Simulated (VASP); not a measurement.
Runs of VASP 6.6.1 on Cl2O3. The structure is that of space group Pn-3m (No. 224), or close to it. The cells are those of the table. 

| cell | gap on the mesh (eV) | pressure (GPa) |
| --- | --- | --- |
| a = 5.028 Å, 10 atoms | none | 5.7 |
| a = 5.099 Å, 10 atoms | none | (b) |
| a = 5.234 Å, 10 atoms | none | -4.4 |
| a = 5.064 Å, 10 atoms | none | 3.5 |
| a = 5.167 Å, 10 atoms | none | (a) |

Alike in all rows: task single point; level PBE; potentials or basis VASP PAW PBE potentials, release 64 (Cl, O); no spin polarisation; k mesh 7 × 7 × 7; cutoff (eV) 520; smearing fermi-dirac 0.0612256 eV.

Fill in the values left out.

(a) -1.8; (b) 1.6.

Caveats: the cell stands under pressure (at least some runs); the cell stands under tension (at least some runs).

A gap of «none» marks levels without a gap at the run's occupations.

Cost: 5 timed runs behind this (PBE single point; inputs of 10 atoms) took 59 to 74 s of wall time each (median 64 s), on one MPI rank of Intel Xeon 8481C. Launch command: `mpirun -np 1 vasp_std > vasp.out`. The hosts were shared, so the times are rough.
